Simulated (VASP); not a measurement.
Here is a VASP 6.6.1 calculation.

POSCAR

```
GaSb
1.0
    0.0000000000      3.0523182621      3.0523182621
    3.0523182621      0.0000000000      3.0523182621
    3.0523182621      3.0523182621      0.0000000000
Ga Sb
1 1
Direct
    0.0000000000      0.0000000000      0.0000000000
    0.2500000000      0.2500000000      0.2500000000
```

The input INCAR.step1:

```
PREC     = Accurate       # precision mode
ENCUT    = 550            # plane-wave cutoff, eV
ISMEAR   = 0              # smearing method
SIGMA    = 0.02           # smearing width, eV
LREAL    = F              # projectors in reciprocal space
LASPH    = T              # aspherical terms in the spheres
NELM     = 120            # most SCF steps
NBANDS   = 16             # bands
GGA      = PE             # functional
ALGO     = Normal         # electronic algorithm
EDIFF    = 1E-5           # SCF threshold, eV
LWAVE    = T              # write WAVECAR
LCHARG   = F              # write CHGCAR
GGA_COMPAT= F
```

File INCAR.step2:

```
PREC     = Accurate       # precision mode
ENCUT    = 550            # plane-wave cutoff, eV
EDIFF    = 1E-6           # SCF threshold, eV
ISMEAR   = 0              # smearing method
SIGMA    = 0.02           # smearing width, eV
LREAL    = F              # projectors in reciprocal space
LASPH    = T              # aspherical terms in the spheres
NELM     = 120            # most SCF steps
ALGO     = Normal         # electronic algorithm
ISIF     = 2              # what is computed and relaxed
LWAVE    = F              # write WAVECAR
LCHARG   = F              # write CHGCAR
METAGGA  = R2SCAN         # meta-GGA
LMIXTAU  = T            
LUSE_VDW = T            
IVDW_NL  = 2            
BPARAM   = 11.95        
CPARAM   = 0.0093       
NBANDS   = 16             # bands
ISTART   = 1            
GGA_COMPAT= F
```

KPOINTS

```
regular mesh
0
Gamma
  10 10 10
```

Potentials or basis: VASP PAW PBE potentials, release 64 (Ga_d, Sb).

The run is started by

```sh
$ cat potpaw_PBE.64/Ga_d/POTCAR potpaw_PBE.64/Sb/POTCAR > POTCAR
$ cp INCAR.step1 INCAR
$ mpirun -np 1 vasp_std > vasp.out
$ cp INCAR.step2 INCAR
$ mpirun -np 1 vasp_std > vasp.out
```

Task: Estimate the band gap on the k mesh.

Result: 0.50 eV.

Task: What does it give for the pressure?

Result: 0.2 GPa.

Caveat: semilocal functionals underestimate gaps, and a narrow one can read as zero; the PAW data sets were made with another functional, which shifts forces and pressure a little; spin-orbit coupling is left out, which moves the levels of the heavy elements. A k mesh can miss the band edges.

Cost: the VASP run behind this (2 atoms in its input) took 3.1 min on one MPI rank of Intel Xeon (Emerald Rapids). The host was shared, so the time is rough.
